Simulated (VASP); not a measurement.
# TaSi6 (P-1) in VASP: notebook, part 2 of 2

VASP 6.6.1. The steps go on from the part before.

## 3. Relaxation of cell and atoms, PBE

This run uses another cell than the first one, of 15.10 Å³/atom.

INCAR

```
SYSTEM = TaSi6
PREC = Accurate
ENCUT = 600
EDIFF = 1E-7
ISMEAR = 0
SIGMA = 0.1
LREAL = .FALSE.
LASPH = .TRUE.
NELM = 60
ALGO = Normal
ISIF = 3
LWAVE = .FALSE.
LCHARG = .FALSE.
GGA = PE
IBRION = 2
NSW = 90
EDIFFG = -0.04
```

KPOINTS

```
Automatic mesh
0
G
  4 4 4
  0 0 0
```

POSCAR

```
TaSi6
1.0
    4.3392997773      0.0000000000      0.0000000000
    1.8829942136      4.3409819948      0.0000000000
    0.4108509043      1.1653565721      5.6121878965
Ta Si
1 6
Direct
    0.0000000000      0.0000000000      0.0000000000
    0.2894129205      0.4376332006      0.8691695977
    0.5489916039      0.9199568322      0.7170223963
    0.7928990622      0.3888871898      0.5911368638
    0.2071009378      0.6111128102      0.4088631362
    0.4510083961      0.0800431678      0.2829776037
    0.7105870795      0.5623667994      0.1308304023
```

Potentials or basis: VASP PAW PBE potentials, release 64 (Ta_pv, Si).

Started as:

```bash
> cat potpaw_PBE.64/Ta_pv/POTCAR potpaw_PBE.64/Si/POTCAR > POTCAR
> mpirun -np 1 vasp_std > vasp.out
```

OUTCAR:

```text
SYSTEM = TaSi6
   PREC = Accurate
   ENCUT = 600
   EDIFF = 1E-7
   ISMEAR = 0
   LREAL = .FALSE.
   LASPH = .TRUE.
   NELM = 60
   ISIF = 3
   GGA = PE
   IBRION = 2
   NSW = 90
   EDIFFG = -0.04

 ion  position               nearest neighbor table
   1  0.000  0.000  0.000-   4 2.62   5 2.62   7 2.70   2 2.70   3 2.73   6 2.73   2 2.77   7 2.77
                             6 2.82   3 2.82   2 2.99   7 2.99
   2  0.289  0.438  0.869-   6 2.56   3 2.57   4 2.58   5 2.60   1 2.70   7 2.75   7 2.75   1 2.77
                             3 2.88   4 2.88   1 2.99
   3  0.549  0.920  0.717-   6 2.46   4 2.55   7 2.56   2 2.57   1 2.73   4 2.76   1 2.82   2 2.88

   4  0.793  0.389  0.591-   5 2.49   5 2.54   3 2.55   2 2.58   7 2.60   1 2.62   3 2.76   2 2.88

   5  0.207  0.611  0.409-   4 2.49   4 2.54   6 2.55   7 2.58   2 2.60   1 2.62   6 2.76   7 2.88

   6  0.451  0.080  0.283-   3 2.46   5 2.55   2 2.56   7 2.57   1 2.73   5 2.76   1 2.82   7 2.88

[... 417 lines left out ...]

  energy without entropy =      -43.34826342  energy(sigma->0) =      -43.35346071

 E-fermi :   8.0840     XC(G=0): -10.9885

 val. band max:        8.0812363818   @ k =   0.5000   0.0000   0.5000
 cond. band min:       8.1002533514   @ k =   0.2500   0.2500   0.0000
 fundamental gap:      0.0190169696
 Fermi energy:         8.0840438822

 k-point     1 :       0.0000    0.0000    0.0000
  band No.  band energies     occupation
      1     -26.0913      2.00000
      2     -25.9388      2.00000
      3     -25.8720      2.00000
      4      -4.9499      2.00000
      5      -0.6383      2.00000
      6       0.5127      2.00000
[... 565 lines left out ...]
     20       9.3253      0.00000
     21       9.9978      0.00000

 [... further k-points ...]

------------------------ aborting loop because EDIFF is reached ----------------------------------------

  FORCE on cell =-STRESS in cart. coord.  units (eV):
  Direction    XX          YY          ZZ          XY          YZ          ZX
  --------------------------------------------------------------------------------------
  -------------------------------------------------------------------------------------
  Total        0.0929161      0.2134429      0.2316646     -0.1013557      0.0389838     -0.0102980
  in kB        1.3221187      3.0371165      3.2963963     -1.4422084      0.5547079     -0.1465326
  external PRESSURE =       2.5518772 kB  Pullay stress =       0.0000000 kB
[... 22 lines left out ...]
  FREE ENERGIE OF THE ION-ELECTRON SYSTEM (eV)
  ---------------------------------------------------
  free  energy   TOTEN  =       -43.3586579895 eV

  energy  without entropy=      -43.3482634250  energy(sigma->0) =      -43.35346071

 reached required accuracy - stopping structural energy minimisation
```

OSZICAR:

```text
N       E                     dE             d eps       ncg     rms          rms(c)
DAV:   1     0.167929166187E+03    0.16793E+03   -0.17133E+04  1520   0.163E+03
DAV:   2    -0.326548410203E+02   -0.20058E+03   -0.19642E+03  1804   0.308E+02
[... 435 lines left out ...]
DAV:   1    -0.433589823049E+02   -0.66414E-03   -0.39918E-02  1522   0.132E+00    0.117E-01
DAV:   2    -0.433587383305E+02    0.24397E-03   -0.16186E-03  1889   0.267E-01    0.567E-02
DAV:   3    -0.433586641204E+02    0.74210E-04   -0.20669E-04  1872   0.819E-02    0.225E-02
DAV:   4    -0.433586569863E+02    0.71342E-05   -0.34665E-05  2047   0.358E-02    0.128E-02
DAV:   5    -0.433586573848E+02   -0.39857E-06   -0.33898E-06  1780   0.989E-03    0.605E-03
DAV:   6    -0.433586579100E+02   -0.52522E-06   -0.63747E-07  1833   0.510E-03    0.175E-03
DAV:   7    -0.433586579895E+02   -0.79410E-07   -0.85618E-08  1011   0.208E-03
  43 F= -.43358658E+02 E0= -.43353461E+02  d E =-.162717E-02
```

CONTCAR:

```text
TaSi6
   1.00000000000000
     4.6370476898147084   -0.4418599444898910    0.2777253670055527
     1.5708665781592397    4.3900713966624050   -0.1014636299112901
     0.6633188788839077    0.9214333253263930    5.3461192249569764
  Ta              Si
     1     6
Direct
     0.0000000000000000    0.0000000000000000    0.0000000000000000
     0.1883142554733255    0.5038048435102046    0.7956528695823039
     0.5483505411384439    0.9302424747544585    0.7490718852594408
     0.7375355034186746    0.4030475327772823    0.6553876098749623
     0.2624644965813254    0.5969524672227178    0.3446123901250377
     0.4516494588615562    0.0697575252455418    0.2509281147405590
     0.8116857445266743    0.4961951564897953    0.2043471304176961

  0.00000000E+00  0.00000000E+00  0.00000000E+00
  0.00000000E+00  0.00000000E+00  0.00000000E+00
  0.00000000E+00  0.00000000E+00  0.00000000E+00
  0.00000000E+00  0.00000000E+00  0.00000000E+00
  0.00000000E+00  0.00000000E+00  0.00000000E+00
  0.00000000E+00  0.00000000E+00  0.00000000E+00
  0.00000000E+00  0.00000000E+00  0.00000000E+00
```

Run time: 34 min. Hardware: 1 thread of Intel Xeon Platinum 8488C (Sapphire Rapids), shared host; peak memory 0.34 GiB.

Results:

```
Free energy                           : -43.3587 eV
Relaxed volume                        : 16.09 Å³/atom
Relaxed cell                          : a = 4.666 Å, b = 4.664 Å, c = 5.465 Å, α = 79.73°, β = 80.63°, γ = 75.86°
Space group after relaxing (to 0.1 Å) : P-1 (No. 2)
Energy gained by relaxing             : 94.8 meV/atom
Ionic steps                           : 43
Pressure after relaxing               : 0.3 GPa
Largest force after relaxing          : 0.028 eV/Å
Band gap on the k mesh                : zero (an odd number of electrons rules out a gap without spin polarisation)
```

Forces in eV/Å, atoms in the order of the input:
```
Ta   0.000  0.000  0.000
Si  -0.006  0.012 -0.017
Si  -0.002  0.010 -0.017
Si  -0.020 -0.018 -0.007
Si   0.020  0.018  0.007
Si   0.002 -0.010  0.017
Si   0.006 -0.012  0.017
```

Stress tensor (GPa, compression positive):
```
 0.13 -0.14 -0.01
-0.14  0.30  0.06
-0.01  0.06  0.33
```

Step by step:
| step | energy change (eV) | largest force (eV/Å) | pressure (GPa) | volume (Å³) |
| --- | --- | --- | --- | --- |
| 1 | 0.0000 | 0.2756 | 0.51 | 105.72 |
| 3 | -0.0782 | 0.1541 | -0.68 | 106.56 |
| 5 | -0.1016 | 0.1399 | 0.77 | 105.35 |
| 7 | -0.1239 | 0.1334 | -0.30 | 106.39 |
| 9 | -0.1338 | 0.1373 | 0.36 | 106.04 |
| 11 | -0.1607 | 0.2735 | -1.55 | 108.25 |
| 13 | -0.1653 | 0.3117 | -2.06 | 108.96 |
| 15 | -0.1697 | 0.3304 | -2.07 | 109.09 |
| 17 | -0.1818 | 0.4029 | -2.02 | 109.67 |
| 19 | -0.2099 | 0.3820 | -1.09 | 108.96 |
| 21 | -0.2485 | 0.3114 | 3.64 | 105.71 |
| 23 | -0.2716 | 0.3142 | 2.48 | 106.55 |
| 25 | -0.3798 | 0.6614 | 2.54 | 107.69 |
| 27 | -0.4692 | 0.6574 | -2.17 | 112.66 |
| 29 | -0.5914 | 0.2803 | -0.96 | 112.59 |
| 31 | -0.6250 | 0.1879 | 1.03 | 110.98 |
| 33 | -0.6381 | 0.1678 | -0.58 | 112.57 |
| 35 | -0.6512 | 0.1500 | -0.14 | 112.44 |
| 37 | -0.6574 | 0.0803 | 0.63 | 111.97 |
| 39 | -0.6603 | 0.0793 | -0.18 | 112.83 |
| 41 | -0.6619 | 0.0668 | -0.07 | 112.84 |
| 43 | -0.6636 | 0.0278 | 0.26 | 112.60 |

Final structure:
```
Ta Si
1.0
     4.63705   -0.44186    0.27773
     1.57087    4.39007   -0.10146
     0.66332    0.92143    5.34612
Ta Si
1 6
Cartesian
  0.0000 0.0000 0.0000
  2.1924 2.8617 4.2548
  4.5009 4.5318 4.0625
  4.4879 2.0474 3.6677
  2.3834 2.8222 1.8547
  2.3703 0.3379 1.4598
  4.6788 2.0080 1.2675
```

Levels at points of the mesh, in eV from the Fermi level:
| k point | band 13 | band 14 | band 15 | band 16 | band 17 | band 18 | band 19 | band 20 | band 21 |
| --- | --- | --- | --- | --- | --- | --- | --- | --- | --- |
| (0.00, 0.00, 0.00) | -3.20 | -2.17 | -2.01 | -1.88 | -1.66 | -0.84 | 0.60 | 1.25 | 1.51 |
| (0.50, 0.00, 0.00) | -3.08 | -2.59 | -1.76 | -1.57 | 0.10 | 0.54 | 0.90 | 1.73 | 1.97 |
| (0.00, 0.50, 0.00) | -2.51 | -2.42 | -1.87 | -1.58 | -0.96 | 0.49 | 1.64 | 1.88 | 2.70 |
| (0.50, 0.50, 0.00) | -2.91 | -1.82 | -1.62 | -1.18 | 0.91 | 1.29 | 1.32 | 2.28 | 2.73 |
| (0.00, 0.00, 0.50) | -2.88 | -2.30 | -1.78 | -1.66 | -1.34 | -1.29 | -0.55 | 1.81 | 2.13 |
| (0.50, 0.00, 0.50) | -2.18 | -1.61 | -0.83 | -0.75 | -0.29 | -0.17 | 0.00 | 1.12 | 1.34 |
| (0.00, 0.50, 0.50) | -2.31 | -2.11 | -1.18 | -1.01 | -0.64 | 0.04 | 0.72 | 1.04 | 2.18 |
| (0.50, 0.50, 0.50) | -1.98 | -1.46 | -1.05 | -0.20 | 0.51 | 1.09 | 1.51 | 2.46 | 2.62 |

Caveat: the k points lie up to 0.35 Å⁻¹ apart in the final cell, too coarse for converged energies and pressures of a metal; spin-orbit coupling is left out, which moves the levels of the heavy elements; an odd number of electrons without spin polarisation forces a metal; a magnetic or distorted state may lie lower.

The gap in the log of VASP goes by the Fermi energy; the results here count the filled bands.